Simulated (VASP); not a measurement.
## Zr7B: single point with PBE

Crystal: Zr7B.

```
CELL_PARAMETERS angstrom
3.30456 0.00168 -0.00011
-1.65081 2.86554 0.00030
-0.00074 0.00160 18.32646
ATOMIC_POSITIONS crystal
Zr 0.66653 0.33341 0.92584
Zr 0.33318 0.66579 0.07417
Zr 0.66767 0.33176 0.22348
Zr 0.33433 0.66670 0.36030
Zr 0.33253 0.66813 0.77652
Zr 0.66613 0.33450 0.63969
Zr 0.99985 0.00024 0.50001
B 0.99977 0.99947 0.99999
```

```json
{
  "Program": "VASP 6.6.1",
  "Task": "single point",
  "Functional": "PBE",
  "Potentials or basis": "VASP PAW PBE potentials, release 64 (Zr_sv, B)",
  "Cutoff": "500 eV",
  "k mesh": "6 × 6 × 2",
  "Occupations": "gaussian, width 0.2 eV",
  "Spin": "no spin polarisation",
  "Dipole correction": "no",
  "Further INCAR settings": "ALGO = Normal; EDIFF = 1e-06; NBANDS = 54"
}
```

| Quantity | Value |
| --- | --- |
| Pressure | 0.0 GPa |
| Largest force | 0.007 eV/Å |
| Band gap on the k mesh | zero (an odd number of electrons rules out a gap without spin polarisation) |

Forces on the atoms (eV/Å):
```
Zr   0.000 -0.007 -0.001
Zr  -0.001  0.004 -0.001
Zr  -0.002  0.000 -0.001
Zr  -0.001 -0.001  0.003
Zr   0.001  0.001  0.001
Zr   0.001 -0.001 -0.002
Zr   0.001  0.000 -0.001
B    0.001  0.003  0.002
```

Stress tensor (GPa, compression positive):
```
 0.07 -0.03  0.00
-0.03 -0.04  0.00
 0.00  0.00  0.07
```

Levels at points of the mesh, in eV from the Fermi level:
```csv
k point,band 41,band 42,band 43,band 44,band 45,band 46,band 47,band 48
"(0.00, 0.00, 0.00)",0.69,0.72,0.74,0.78,0.80,0.82,0.92,0.94
"(0.50, 0.00, 0.00)",-0.55,-0.32,-0.23,0.29,0.58,0.63,0.77,1.24
"(0.00, 0.50, 0.00)",-0.54,-0.33,-0.23,0.29,0.58,0.64,0.77,1.25
"(0.50, 0.50, 0.00)",-0.56,-0.32,-0.23,0.30,0.59,0.62,0.78,1.23
"(0.00, 0.00, 0.50)",0.57,0.70,0.73,0.82,0.84,0.89,0.92,1.04
"(0.50, 0.00, 0.50)",-0.62,-0.55,-0.05,0.26,0.68,0.72,0.84,1.08
"(0.00, 0.50, 0.50)",-0.62,-0.54,-0.06,0.26,0.69,0.72,0.83,1.08
"(0.50, 0.50, 0.50)",-0.61,-0.56,-0.05,0.27,0.66,0.73,0.85,1.09
```

Wall time 12 min on 1 thread of Oxide Virtual Turin-like Processor, with other jobs on the host, peak memory 0.38 GiB.

Caveat: the k points lie up to 0.37 Å⁻¹ apart, too coarse for converged energies and pressures of a metal.
